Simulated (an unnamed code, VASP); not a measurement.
ZnSe in VASP and in the unnamed code

```
CELL_PARAMETERS angstrom
0.07081 2.83242 2.83242
2.83242 0.07081 2.83242
2.90323 2.90323 0.00000
ATOMIC_POSITIONS crystal
Zn 0.00423 0.00423 0.99577
Se 0.24577 0.24577 0.25423
```

Change from the starting cell: shear_xy strain +5.0%.

Alike in both runs: task single point; functional PBE; k mesh 8 × 8 × 8; occupations fermi-dirac, width 0.02 eV; no spin polarisation.

```csv
,VASP,unnamed code
version,VASP 6.6.1,unnamed code
potentials or method,"VASP PAW PBE potentials, release 64 (Zn, Se)","plane waves, PAW"
plane-wave cutoff (eV),520,420
valence electrons in the cell,18,28
```

VASP gave:

| Property | Result |
| --- | --- |
| gap on the k mesh at the Fermi level (eV) | 1.12 |
| pressure (GPa) | 2.5 |
| traceless stress, the component that is largest in VASP (GPa) | -1.99 |
| rms of the force components (eV/Å) | 0.012 |

Problem. Estimate the unnamed code's values.

Solution. gap on the k mesh at the Fermi level (eV): 1.12; pressure (GPa): 2.2; traceless stress, the component that is largest in VASP (GPa): -1.98; rms of the force components (eV/Å): 0.010.

Atom by atom the forces differ by 0.002 eV/Å (rms over components). VASP's potentials hold 18 valence electrons a cell and the unnamed code's 28, so a difference there can come from the potentials and not from the codes.

Cost of the runs:

- unnamed code: 5.4 s of wall time on 4 threads of an Intel Xeon at 2.5 GHz (Skylake/Cascade Lake), started by `dft run input.yaml --threads 4 --pin off --max-ram 4608MiB --backend cpu --events-out ev --progress --plain --runs-dir out`.

Each run was timed once on a shared host, so it is rough. A run may also have computed things that aren't shown. The unnamed code was a development build. These times show the scale of the cost.
